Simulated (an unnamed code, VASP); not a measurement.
# Two plane-wave programs on NiO2

Contents of INCAR:

```
SYSTEM = NiO2
ALGO = Normal
EDIFF = 1E-6
ENCUT = 700
GGA = PS
GGA_COMPAT = .FALSE.
ISIF = 2
ISMEAR = 0
LASPH = .TRUE.
LCHARG = .FALSE.
LREAL = .FALSE.
LWAVE = .FALSE.
NBANDS = 22
NELM = 120
PREC = Accurate
SIGMA = 0.05
```

The input KPOINTS:

```
k-points
0
G
  12 12 6
  0 0 0
```

POSCAR

```
NiO2
1.0
    2.8028105550      0.0000000000      0.0000000000
   -1.4014052775      2.4273051426      0.0000000000
    0.0000000000      0.0000000000      4.9060395955
Ni O
1 2
Direct
    0.0000000000      0.0000000000      0.5000000000
    0.6666666667      0.3333333333      0.7002287663
    0.3333333333      0.6666666667      0.2997712337
```

Input for the unnamed code:

```yaml
crystal:
  lattice:
    - [2.802810555, 0.0, 0.0]
    - [-1.4014052775, 2.4273051426, 0.0]
    - [0.0, 0.0, 4.9060395955]
  atoms:
    - { symbol: Ni, position: [0.0, 0.0, 0.5] }
    - { symbol: O, position: [0.6666666667, 0.3333333333, 0.7002287663] }
    - { symbol: O, position: [0.3333333333, 0.6666666667, 0.2997712337] }
basis:
  ecutwfc: 520.0
kpoints:
  mp_grid: { grid: [12, 12, 6] }
hamiltonian:
  xc: pbesol
scf:
  occupations: { method: gaussian, width: 0.05 }
output:
  forces: true
  stress: true
  eigenvalues: true
```

Alike in both runs: task single point; functional PBEsol; k mesh 12 × 12 × 6; occupations gaussian, width 0.05 eV; no spin polarisation.

|  | VASP | unnamed code |
| --- | --- | --- |
| version | VASP 6.6.1 | unnamed code |
| potentials or method | VASP PAW PBE potentials, release 64 (Ni_sv_GW, O) | scalar-relativistic, plane waves, PAW |
| plane-wave cutoff (eV) | 700 | 520 |
| valence electrons in the cell | 30 | 30 |

|  | VASP | unnamed code | unnamed code less VASP |
| --- | --- | --- | --- |
| gap on the k mesh at the Fermi level (eV) | 0.97 | 0.98 | +0.008 |
| least direct gap on the mesh (eV) | 1.14 | 1.15 | +0.006 |
| pressure (GPa) | -8.6 | -8.9 | -0.28 |
| traceless stress, the component that is largest in VASP (GPa) | -1.12 | -0.80 | +0.318 |
| rms of the force components (eV/Å) | 0.468 | 0.486 | +0.0180 |

VASP's potentials were made for PBE, not for PBEsol. Atom by atom the forces differ by 0.018 eV/Å (rms over components).

Time and hardware:

|  | unnamed code | VASP |
| --- | --- | --- |
| wall time | 4.8 s | not given |
| run on | 1 thread | 1 core |
| processor | Intel Xeon Platinum 8375C (Ice Lake) | Intel Xeon Platinum 8259CL (Skylake/Cascade Lake) |
| launch command | `dft run input.yaml --threads 1 --pin off --max-ram 2048MiB --backend cpu --events-out ev --progress --plain --runs-dir out` | `mpirun -np 1 vasp_std > vasp.out` |

Each run was timed once on a shared host, so it is rough. A run may also have computed things that aren't shown. The unnamed code was a development build.
